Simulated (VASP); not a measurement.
Write the native input for VASP 6.6.1 that does the following.

- Task: single point
- Functional: PBE
- Potentials or basis: VASP PAW PBE potentials, release 64 (Fe, Ni)
- Cutoff: 520 eV
- k mesh: 12 × 12 × 12
- Occupations: gaussian, width 0.05 eV
- Spin: no spin polarisation
- Dipole correction: no
- Further INCAR settings: ALGO = Normal; EDIFF = 1e-06; NBANDS = 27

The structure of FeNi3 lies in POSCAR:

```
FeNi3
1.0
    3.5450000000      0.0000000000      0.0000000000
    0.0000000000      3.5450000000      0.0000000000
    0.0000000000      0.0000000000      3.5450000000
Fe Ni
1 3
Direct
    0.0000000000      0.0000000000      0.0000000000
    0.0000000000      0.5000000000      0.5000000000
    0.5000000000      0.0000000000      0.5000000000
    0.5000000000      0.5000000000      0.0000000000
```

One way to write it, as run:

INCAR

```
SYSTEM = FeNi3
  PREC = Accurate
  ENCUT = 520
  EDIFF = 1E-6
  ISMEAR = 0
  SIGMA = 0.05
  LREAL = .False.
  LASPH = .True.
  NELM = 60
  ALGO = Normal
  ISIF = 2
  LWAVE = .False.
  LCHARG = .False.
  GGA = PE
  NBANDS = 27
```

KPOINTS

```
Automatic mesh
0
Gamma
  12 12 12
  0 0 0
```

Potentials or basis: VASP PAW PBE potentials, release 64 (Fe, Ni).

Launch:

```sh
$ cat potpaw_PBE.64/Fe/POTCAR potpaw_PBE.64/Ni/POTCAR > POTCAR
$ mpirun -np 1 vasp_std > vasp.out
```

It gave:

The pressure is -8.1 GPa and the band gap on the k mesh is zero (bands 19 and 20 overlap by 1.02 eV).

Caveat: the cell stands under tension; the run has no spin polarisation.

Run time: 2.5 min on 1 thread of Intel Xeon 8259CL (shared host), peak memory 0.22 GiB.
